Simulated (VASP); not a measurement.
A run of VASP 6.6.1 is set up as follows.

Contents of POSCAR:

```
InGaP2
1.0
    4.0043302166      0.0000000000      0.0000000000
    0.0000000000      4.0043302166      0.0000000000
    0.0000000000      0.0000000000      5.7125965215
Ga P In
1 2 1
Direct
    0.0000000000      0.0000000000      0.0000000000
    0.0000000000      0.5000000000      0.2286480191
    0.5000000000      0.0000000000      0.7713519809
    0.5000000000      0.5000000000      0.5000000000
```

File INCAR.step1:

```
ALGO = Normal
EDIFF = 1E-5
ENCUT = 550
GGA = PE
GGA_COMPAT = F
ISMEAR = 0
LASPH = T
LCHARG = F
LREAL = F
LWAVE = T
NBANDS = 26
NELM = 120
PREC = Accurate
SIGMA = 0.01
```

The input INCAR.step2:

```
ALGO = Normal
EDIFF = 1E-6
ENCUT = 550
GGA_COMPAT = F
ISIF = 2
ISMEAR = 0
ISTART = 1
LASPH = T
LCHARG = T
LELF = T
LMIXTAU = T
LREAL = F
LVHAR = T
LWAVE = F
METAGGA = R2SCAN
NBANDS = 26
NELM = 120
PREC = Accurate
SIGMA = 0.01
```

KPOINTS

```
k-points
0
Gamma
  6 6 4
```

Potentials or basis: VASP PAW PBE potentials, release 64 (Ga_d, P, In_d).

Run with:

```console
$ cat potpaw_PBE.64/Ga_d/POTCAR potpaw_PBE.64/P/POTCAR potpaw_PBE.64/In_d/POTCAR > POTCAR
$ cp INCAR.step1 INCAR
$ mpirun -np 1 vasp_std > vasp.out
$ cp INCAR.step2 INCAR
$ mpirun -np 1 vasp_std > vasp.out
```

Q: What does it give for the band gap on the k mesh?

A: 1.35 eV, direct.

Q: What does it give for the pressure?

A: -0.1 GPa.

Q: Estimate the largest force.

A: 0.010 eV/Å.

Forces in eV/Å, atoms in the order of the input:
```
Ga   0.000  0.000  0.000
P    0.000  0.000  0.010
P    0.000  0.000 -0.010
In   0.000  0.000  0.000
```

Caveat: the PAW data sets were made with another functional, which shifts forces and pressure a little; spin-orbit coupling is left out, which moves the levels of the heavy elements. r2SCAN opens gaps a little over a GGA but as a rule still falls short of measured ones.

The r2SCAN single point behind this (4 atoms in its input) took 1.9 min of wall time on one MPI rank of Intel Xeon 6975P-C (Granite Rapids). The host was shared with other jobs, which can slow a run.
